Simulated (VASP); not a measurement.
Input of a VASP 6.6.1 run:

The input INCAR:

```
ALGO = Normal
EDIFF = 1E-7
EDIFFG = -0.04
ENCUT = 600
GGA = PE
GGA_COMPAT = False
IBRION = 2
ISIF = 3
ISMEAR = 0
IVDW = 12
LASPH = True
LCHARG = False
LREAL = False
LWAVE = False
NELM = 120
NELMIN = 4
NSW = 90
PREC = Accurate
SIGMA = 0.1
```

File KPOINTS:

```
k-points
0
Gamma
  6 6 4
```

The input POSCAR:

```
SiO2
1.0
    2.6312005000      0.0000000000      0.0000000000
   -1.3156002500      2.2786864800      0.0000000000
    0.0000000000      0.0000000000      4.5519840000
Si O
1 2
Direct
    0.0000000000      0.0000000000      0.0000000000
    0.3333333300      0.6666666700      0.7619093900
    0.6666666700      0.3333333300      0.2380906100
```

Potentials or basis: VASP PAW PBE potentials, release 64 (Si, O).

Command:

```sh
$ cat potpaw_PBE.64/Si/POTCAR potpaw_PBE.64/O/POTCAR > POTCAR
$ mpirun -np 1 vasp_std > vasp.out
```

Task: Predict the relaxed volume.

Result: 9.51 Å³/atom.

Task: Estimate the space group after relaxing (to 0.1 Å).

Result: P-3m1 (No. 164).

Task: Predict the dispersion energy per atom.

Result: -0.188 eV.

Task: Predict the band gap on the k mesh.

Result: 6.07 eV (least direct gap 6.31 eV).

Final structure:
```xyz
3
Lattice="2.6899 0.0000 0.0000 -1.3450 2.3295 0.0000 0.0000 0.0000 4.5547" Properties=species:S:1:pos:R:3 pbc="T T T"
Si   -1.3450    2.3295    0.0000
O     0.0000    1.5530    3.6411
O     1.3450    0.7765    0.9136
```

Caveat: the k points lie up to 0.45 Å⁻¹ apart in the final cell. A k mesh can miss the band edges.

Cost: the PBE+D3(BJ) cell relaxation behind this (3 atoms in its input) took 77 s of wall time on one MPI rank of Intel Xeon 8481C. The host was shared, so the time is rough.
